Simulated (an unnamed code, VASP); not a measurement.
## NaI4 in VASP and in the unnamed code

```xyz
5
Lattice="3.1145 -3.1145 0.0000 3.1145 3.1145 0.0000 0.0000 0.0000 8.4216" Properties=species:S:1:pos:R:3 pbc="T T T"
Na    0.0000    0.0000    0.0000
I     3.8931   -1.5572    6.2058
I     3.8931    1.5572    6.2058
I     2.3359   -1.5572    2.2158
I     2.3359    1.5572    2.2158
```

Alike in both runs: task relaxation of cell and atoms; functional PBE; dispersion D3(BJ); k mesh 4 × 4 × 2; occupations gaussian, width 0.1 eV; no spin polarisation.

|  | VASP | unnamed code |
| --- | --- | --- |
| version | VASP 6.6.1 | unnamed code |
| potentials or method | VASP PAW PBE potentials, release 64 (Na_pv, I), cutoff 600 eV | scalar-relativistic, plane waves, PAW |
| valence electrons in the cell | 35 | 77 |

```tsv
	VASP	unnamed code	unnamed code less VASP
gap on the k mesh at the Fermi level, each at its own relaxed structure (eV)	none	none	-
relaxed volume (Å³/atom)	43.09	42.20	-0.886
relaxed cell length with the largest relative difference (Å)	8.312	8.232	-0.0801
```

A gap of «none» marks a metal or a gap that the smearing closes. VASP's potentials hold 35 valence electrons a cell and the unnamed code's 77, so a difference there can come from the potentials and not from the codes.

The k mesh is coarse, so the values compare programs but aren't converged. Neither program's run includes spin-orbit coupling. Noted on VASP's run: the volume moved by over 15 %.

Time and hardware:

- unnamed code: 259 s of wall time on 1 thread of an Intel Xeon at 2.5 GHz (Skylake/Cascade Lake), started by `dft run input.yaml --threads 1 --pin off --max-ram 2560MiB --backend cpu --events-out ev --progress --plain --runs-dir out`.

Each run was timed once on a host shared with other jobs, which can slow it. The unnamed code's time covers its whole relaxation, of 16 steps. The unnamed code was a development build. These times show the scale of the cost.
